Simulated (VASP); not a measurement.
Au, 2 atoms in the cell. It takes space group P2_1/m (No. 11, monoclinic). Conventional cell: a = 2.823 Å, b = 4.893 Å, c = 2.920 Å, α = 90.00°, β = 118.91°, γ = 90.00°. Within 3.7 Å of Au (site symmetry m) lie 12 Au at 2.82 to 3.03 Å.  This cell differs from its parent crystal: atom 1 (Au) moved by (-0.150, +0.000) A along x and y.

- Program: VASP 6.6.1
- Task: single point
- Functional: PBEsol
- Potentials or basis: VASP PAW PBE potentials, release 64 (Au)
- Cutoff: 520 eV
- k mesh: 20 × 20 × 10
- Occupations: gaussian, width 0.15 eV
- Spin: no spin polarisation
- Dipole correction: no
- Further INCAR settings: ALGO = Fast; EDIFF = 1e-07; NBANDS = 18

Potentials or basis: VASP PAW PBE potentials, release 64 (Au).

Command:

```sh
$ cat potpaw_PBE.64/Au/POTCAR > POTCAR
$ mpirun -np 1 vasp_std > vasp.out
```

Hardware: 1 thread of Intel(R) Xeon(R) 6975P-C (Granite Rapids), with other jobs on the host.

Problem. How long does it take, and how much memory?

Solution. It took 3.3 min on 1 thread of Intel(R) Xeon(R) 6975P-C (Granite Rapids), on a shared host, peak memory 0.67 GiB. Counts: scf iterations 13, k points 1212.
